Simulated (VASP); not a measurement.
# ReP (P6_3/mmc) in VASP: settings compared

Aim: see how the results for ReP move with the level of theory and the settings. Levels: PBEsol, LDA. Tasks: single point.

Program: VASP 6.6.1. These are calculated values, not measurements. Logs are shortened: lines on timing, memory, paths and dates and some standing lists are left out, and cuts for length are marked.

**1. The cell of the first run**

It takes space group P6_3/mmc (No. 194, hexagonal). The conventional cell has a = 3.749 Å, b = 3.749 Å, c = 5.080 Å, α = 90.00°, β = 90.00°, γ = 120.00°. Re (site symmetry -3m) has 6 P at 2.51 Å and 2 Re at 2.54 Å within 3.3 Å. Within 3.4 Å of P (site symmetry -6m2) lie 6 Re at 2.51 Å and 6 P at 3.34 Å.

**2. Single point, PBEsol**

The input, INCAR:

```
SYSTEM = ReP
PREC     = Accurate       ! precision mode
ENCUT    = 520            ! plane-wave cutoff, eV
EDIFF    = 1E-6           ! SCF threshold, eV
ISMEAR   = 0              ! smearing method
SIGMA    = 0.05           ! smearing width, eV
LREAL    = .FALSE.        ! projectors in reciprocal space
LASPH    = .TRUE.         ! aspherical terms in the spheres
NELM     = 60             ! most SCF steps
ALGO     = Normal         ! electronic algorithm
ISIF     = 2              ! what is computed and relaxed
LWAVE    = .FALSE.        ! write WAVECAR
LCHARG   = .FALSE.        ! write CHGCAR
GGA      = PS             ! functional
NBANDS   = 20             ! bands
```

The input, KPOINTS:

```
regular mesh
0
G
  10 10 8
  0 0 0
```

The input, POSCAR:

```
ReP
1.0
    3.7486665524      0.0000000000      0.0000000000
   -1.8743332762      3.2464404647      0.0000000000
    0.0000000000      0.0000000000      5.0801924991
Re P
2 2
Direct
    0.0000000000      0.0000000000      0.0000000000
    0.0000000000      0.0000000000      0.5000000000
    0.3333333333      0.6666666667      0.2500000000
    0.6666666667      0.3333333333      0.7500000000
```

Potentials or basis: VASP PAW PBE potentials, release 64 (Re, P).

On the command line:

```bash
$ cat potpaw_PBE.64/Re/POTCAR potpaw_PBE.64/P/POTCAR > POTCAR
$ mpirun -np 1 vasp_std > vasp.out
```

OUTCAR:

```text
SYSTEM = ReP
   PREC = Accurate
   ENCUT = 520
   EDIFF = 1E-6
   ISMEAR = 0
   LREAL = .FALSE.
   LASPH = .TRUE.
   NELM = 60
   ISIF = 2
   GGA = PS

 ion  position               nearest neighbor table
   1  0.000  0.000  0.000-   3 2.51   4 2.51   4 2.51   3 2.51   4 2.51   3 2.51   2 2.54   2 2.54

   2  0.000  0.000  0.500-   3 2.51   4 2.51   4 2.51   3 2.51   4 2.51   3 2.51   1 2.54   1 2.54

   3  0.333  0.667  0.250-   1 2.51   2 2.51   1 2.51   2 2.51   1 2.51   2 2.51
   4  0.667  0.333  0.750-   1 2.51   2 2.51   1 2.51   2 2.51   1 2.51   2 2.51

  LATTYP: Found a hexagonal cell.
 ALAT       =     3.7486665524
 C/A-ratio  =     1.3551998899

  Lattice vectors:

 A1 = (   3.7486665524,   0.0000000000,   0.0000000000)
 A2 = (  -1.8743332762,   3.2464404647,   0.0000000000)
 A3 = (   0.0000000000,   0.0000000000,   5.0801924991)

Analysis of symmetry for initial positions (statically):
=====================================================================
 Subroutine PRICEL returns:
 Original cell was already a primitive cell.

 Routine SETGRP: Setting up the symmetry group for a
 hexagonal supercell.

 Subroutine GETGRP returns: Found 24 space group operations
 (whereof 12 operations were pure point group operations)
 out of a pool of 24 trial point group operations.

The static configuration has the point symmetry D_3d.
 The point group associated with its full space group is D_6h.

Analysis of symmetry for dynamics (positions and initial velocities):
=====================================================================
 Subroutine PRICEL returns:
 Original cell was already a primitive cell.

 Routine SETGRP: Setting up the symmetry group for a
 hexagonal supercell.

 Subroutine GETGRP returns: Found 24 space group operations
 (whereof 12 operations were pure point group operations)
 out of a pool of 24 trial point group operations.

The dynamic configuration has the point symmetry D_3d.
 The point group associated with its full space group is D_6h.

 Subroutine INISYM returns: Found 24 space group operations
 (whereof 12 operations are pure point group operations),
 and found     1 'primitive' translations

----------------------------------------------------------------------------------------

                                     Primitive cell

  volume of cell :      61.8250

  direct lattice vectors                    reciprocal lattice vectors
     3.748666552  0.000000000  0.000000000     0.266761523  0.154014837  0.000000000
    -1.874333276  3.246440465  0.000000000     0.000000000  0.308029675  0.000000000
     0.000000000  0.000000000  5.080192499     0.000000000  0.000000000  0.196842935

  length of vectors
     3.748666552  3.748666552  5.080192499     0.308029675  0.308029675  0.196842935

  position of ions in fractional coordinates (direct lattice)
     0.000000000  0.000000000  0.000000000
     0.000000000  0.000000000  0.500000000
     0.333333333  0.666666667  0.250000000
     0.666666667  0.333333333  0.750000000

  ion indices of the primitive-cell ions
   primitive index   ion index
                 1           1
                 2           2
                 3           3
                 4           4

----------------------------------------------------------------------------------------

 KPOINTS: regular mesh

Automatic generation of k-mesh.
 Grid dimensions read from file:
 generate k-points for:   10   10    8

 Generating k-lattice:

  Cartesian coordinates                     Fractional coordinates (reciprocal lattice)
     0.026676152  0.015401484  0.000000000     0.100000000  0.000000000  0.000000000
     0.000000000  0.030802967  0.000000000     0.000000000  0.100000000  0.000000000
     0.000000000  0.000000000  0.024605367     0.000000000  0.000000000  0.125000000

  Length of vectors
     0.030802967  0.030802967  0.024605367

  Shift w.r.t. Gamma in fractional coordinates (k-lattice)
     0.000000000  0.000000000  0.000000000

 Subroutine IBZKPT returns following result:
 ===========================================

 Found     70 irreducible k-points:

 Following reciprocal coordinates:
            Coordinates               Weight
  0.000000  0.000000  0.000000      1.000000
  0.100000 -0.000000  0.000000      6.000000
  0.200000 -0.000000  0.000000      6.000000
  0.300000  0.000000  0.000000      6.000000
  0.400000 -0.000000  0.000000      6.000000
  0.500000 -0.000000  0.000000      3.000000
[... 16 lines left out ...]
  0.300000  0.100000  0.125000     24.000000
  0.400000  0.100000  0.125000     24.000000
 [... further k-points ...]
   k-points           NKPTS =     70   k-points in BZ     NKDIM =     70   number of bands    NBANDS=     20
   number of dos      NEDOS =    301   number of ions     NIONS =      4
   total plane-waves  NPLWV =  31360
   dimension x,y,z NGX =    28 NGY =   28 NGZ =   40
   dimension x,y,z NGXF=    56 NGYF=   56 NGZF=   80
   ions per type =               2   2
   NGX,Y,Z   is equivalent  to a cutoff of  12.42, 12.42, 13.09 a.u.
   NGXF,Y,Z  is equivalent  to a cutoff of  24.83, 24.83, 26.18 a.u.
 SYSTEM =  ReP
   PREC   = accura    normal or accurate (medium, high low for compatibility)
   ISTART =      0    job   : 0-new  1-cont  2-samecut
   ICHARG =      2    charge: 1-file 2-atom 10-const
   ISPIN  =      1    spin polarized calculation?
   LNONCOLLINEAR =      F non collinear calculations
   LSORBIT =      F    spin-orbit coupling
   LASPH  =      T    aspherical Exc in radial PAW
   ENCUT  =  520.0 eV  38.22 Ry    6.18 a.u.   6.97  6.97  9.45*2*pi/ulx,y,z
   NELM   =     60;   NELMIN=  2; NELMDL= -5     # of ELM steps
   EDIFF  = 0.1E-05   stopping-criterion for ELM
   LREAL  =      F    real-space projection
   EDIFFG = 0.1E-04   stopping-criterion for IOM
   NSW    =      0    number of steps for IOM
   IBRION =     -1    ionic relax: 0-MD 1-quasi-New 2-CG
   NFREE  =      0    steps in history (QN), initial steepest desc. (CG)
   ISIF   =      2    stress and relaxation
   ISYM   =      2    0-nonsym 1-usesym 2-fastsym
   POTIM  = 0.5000    time-step for ionic-motion
   TEBEG  =    0.0;   TEEND  =   0.0 temperature during run
   PSTRESS=    0.0 pullay stress
   NELECT =      24.0000    total number of electrons
   NUPDOWN=      -1.0000    fix difference up-down
   EMIN   =  10.00;   EMAX   =-10.00  energy-range for DOS
   EFERMI =   0.00;   METHOD = LEGACY
   ISMEAR =     0;   SIGMA  =   0.05  broadening in eV -4-tet -1-fermi 0-gaus
   EFERMI_NEDOS =   21; number of points for ismear=-14 and -15
   IALGO  =     38    algorithm
   IMIX   =      4    mixing-type and parameters
     AMIX     =   0.40;   BMIX     =  1.00
     AMIX_MAG =   1.60;   BMIX_MAG =  1.00
  volume/ion in A,a.u.               =      15.46       104.30
  Fermi-wavevector in a.u.,A,eV,Ry     =   1.194237  2.256780 19.404649  1.426201
  Thomas-Fermi vector in A             =   2.330232
   LORBIT       =      0    0 simple, 1 ext, 2 COOP (PROOUT), +10 PAW based schemes
   GGA     = PS    functional components
   LHFCALC =     F    Hartree Fock is set to
   AEXX    =    0.0000 exact exchange contribution
   IVDW    =     0    specifies the selected vdW correction
   LEPSILON=     F    determine dielectric tensor
   LRPA    =     F    only Hartree local field effects (RPA)
 non-spin polarized calculation
 Gauss-broadening in eV      SIGMA  =   0.05
  energy-cutoff  :      520.00
  volume of cell :       61.83
 maximum number of plane-waves:      1684
 NGX is ok and might be reduce to    28

 number of electron      23.9999999 magnetization

 Free energy of the ion-electron system (eV)
  ---------------------------------------------------
  ext. energy  EPLUGINS =         0.00000000
  ---------------------------------------------------
  free energy    TOTEN  =       -38.04362896 eV

  energy without entropy =      -38.03896406  energy(sigma->0) =      -38.04129651

 E-fermi :   8.0553     XC(G=0): -12.2206

 val. band max:        8.0552193232   @ k =   0.4000  -0.0000   0.5000
 cond. band min:       8.0559496465   @ k =   0.3000   0.2000   0.3750
 fundamental gap:      0.0007303234
 Fermi energy:         8.0553291478

 k-point     1 :       0.0000    0.0000    0.0000
  band No.  band energies     occupation
      1      -5.8738      2.00000
      2      -1.7951      2.00000
      3       0.7289      2.00000
      4       1.9367      2.00000
      5       1.9367      2.00000
      6       2.7183      2.00000
[... 12 lines left out ...]
     19      14.2083      0.00000
     20      14.4663      0.00000

 k-point     2 :       0.1000   -0.0000    0.0000
  band No.  band energies     occupation
      1      -5.7271      2.00000
      2      -1.9838      2.00000
      3       0.9048      2.00000
      4       1.9808      2.00000
      5       2.2114      2.00000
      6       2.6697      2.00000
[... 12 lines left out ...]
     19      14.0151      0.00000
     20      14.6143      0.00000

 k-point     3 :       0.2000   -0.0000    0.0000
  band No.  band energies     occupation
      1      -5.3038      2.00000
      2      -2.3870      2.00000
      3       1.4104      2.00000
      4       2.0688      2.00000
      5       2.3950      2.00000
      6       2.7970      2.00000
[... 12 lines left out ...]
     19      12.9883      0.00000
     20      15.7521      0.00000

 k-point     4 :       0.3000    0.0000    0.0000
  band No.  band energies     occupation
      1      -4.6675      2.00000
      2      -2.7719      2.00000
      3       1.5625      2.00000
      4       2.1090      2.00000
      5       2.1512      2.00000
      6       2.9905      2.00000
[... 429 lines left out ...]
 k-point    23 :       0.3000    0.1000    0.1250
  band No.  band energies     occupation
      1      -4.1639      2.00000
      2      -2.9739      2.00000
      3       1.1048      2.00000
      4       2.0722      2.00000
      5       2.3848      2.00000
      6       2.9871      2.00000
[... 12 lines left out ...]
     19      14.3721      0.00000
     20      15.7095      0.00000

 k-point    24 :       0.4000    0.1000    0.1250
  band No.  band energies     occupation
      1      -3.6514      2.00000
      2      -3.0457      2.00000
      3       0.3187      2.00000
      4       2.0139      2.00000
      5       2.7295      2.00000
      6       2.9418      2.00000
[... 12 lines left out ...]
     19      14.7012      0.00000
     20      15.7103      0.00000

 [... further k-points ...]

------------------------ aborting loop because EDIFF is reached ----------------------------------------

  FORCE on cell =-STRESS in cart. coord.  units (eV):
  Direction    XX          YY          ZZ          XY          YZ          ZX
  --------------------------------------------------------------------------------------
  -------------------------------------------------------------------------------------
  Total       -1.8956686     -1.8956686     -2.6784685      0.0000000     -0.0000000     -0.0000000
  in kB      -49.1256803    -49.1256803    -69.4117041      0.0000000     -0.0000000     -0.0000000
  external PRESSURE =     -55.8876882 kB  Pullay stress =       0.0000000 kB

 VOLUME and BASIS-vectors are now :
 -----------------------------------------------------------------------------
  energy-cutoff  :      520.00
  volume of cell :       61.83
      direct lattice vectors                 reciprocal lattice vectors
     3.748666552  0.000000000  0.000000000     0.266761523  0.154014837  0.000000000
    -1.874333276  3.246440465  0.000000000     0.000000000  0.308029675  0.000000000
     0.000000000  0.000000000  5.080192499     0.000000000  0.000000000  0.196842935

 POSITION                                       TOTAL-FORCE (eV/Angst)
 -----------------------------------------------------------------------------------
      0.00000      0.00000      0.00000         0.000000      0.000000     -0.000000
      0.00000      0.00000      2.54010         0.000000      0.000000     -0.000000
     -0.00000      2.16429      1.27005         0.000000      0.000000      0.000000
      1.87433      1.08215      3.81014        -0.000000     -0.000000      0.000000
 -----------------------------------------------------------------------------------
    total drift:                               -0.000000     -0.000000     -0.000000

  FREE ENERGIE OF THE ION-ELECTRON SYSTEM (eV)
  ---------------------------------------------------
  free  energy   TOTEN  =       -38.0436289624 eV

  energy  without entropy=      -38.0389640570  energy(sigma->0) =      -38.04129651
```

It took 1.7 min on 1 thread of AMD EPYC 9755, shared host; peak memory 0.2 GiB.

Results:

```
Free energy            : -38.0436 eV
Pressure               : -5.6 GPa
Band gap on the k mesh : zero (bands 12 and 13 overlap by 1.03 eV)
```

Levels at points of the mesh, in eV from the Fermi level:
```csv
k point,band 9,band 10,band 11,band 12,band 13,band 14,band 15,band 16
"(0.00, 0.00, 0.00)",-1.83,-1.83,-0.55,-0.55,1.00,1.77,1.77,2.75
"(0.50, 0.00, 0.00)",-2.96,-1.61,-1.01,-0.07,0.23,1.17,1.65,2.65
"(0.00, 0.00, 0.50)",-1.85,-1.85,-1.85,-1.85,-0.52,-0.52,4.12,4.12
"(0.50, 0.00, 0.50)",-1.75,-1.75,-0.48,-0.48,-0.35,-0.35,2.24,2.24
```

Caveat: the cell stands under tension; the PAW data sets were made with another functional, which shifts forces and pressure a little; spin-orbit coupling is left out, which moves the levels of the heavy elements.

**3. Single point, LDA**

The input, INCAR:

```
ALGO     = Normal         # electronic algorithm
EDIFF    = 1E-7           # SCF threshold, eV
ENCUT    = 520            # plane-wave cutoff, eV
GGA      = CA             # functional
ISIF     = 2              # what is computed and relaxed
ISMEAR   = 0              # smearing method
LASPH    = T              # aspherical terms in the spheres
LCHARG   = F              # write CHGCAR
LREAL    = F              # projectors in reciprocal space
LWAVE    = F              # write WAVECAR
NBANDS   = 20             # bands
NELM     = 60             # most SCF steps
PREC     = Accurate       # precision mode
SIGMA    = 0.05           # smearing width, eV
```

The input, KPOINTS:

```
k-points
0
Gamma
  10 10 8
```

POSCAR is that of step 2.

Potentials or basis: VASP PAW LDA potentials, release 64 (Re, P).

On the command line:

```bash
$ cat potpaw_LDA.64/Re/POTCAR potpaw_LDA.64/P/POTCAR > POTCAR
$ mpirun -np 1 vasp_std > vasp.out
```

It took 81 s on 1 thread of AMD EPYC 9755, shared host; peak memory 0.17 GiB.

It converged, with:

* Free energy: -39.4249 eV
* Pressure: -8.6 GPa
* Band gap on the k mesh: zero (bands 12 and 13 overlap by 1.03 eV)

Stress tensor (GPa, compression positive):
```
 -7.64   0.00   0.00
  0.00  -7.64   0.00
  0.00   0.00 -10.62
```

Levels at points of the mesh, in eV from the Fermi level:
```csv
k point,band 9,band 10,band 11,band 12,band 13,band 14,band 15,band 16
"(0.00, 0.00, 0.00)",-1.84,-1.84,-0.54,-0.54,0.98,1.74,1.74,2.80
"(0.50, 0.00, 0.00)",-2.91,-1.61,-1.02,-0.09,0.23,1.16,1.63,2.60
"(0.00, 0.00, 0.50)",-1.85,-1.85,-1.85,-1.85,-0.52,-0.52,4.09,4.09
"(0.50, 0.00, 0.50)",-1.74,-1.74,-0.48,-0.48,-0.36,-0.36,2.24,2.24
```

Caveat: the cell stands under tension; spin-orbit coupling is left out, which moves the levels of the heavy elements.
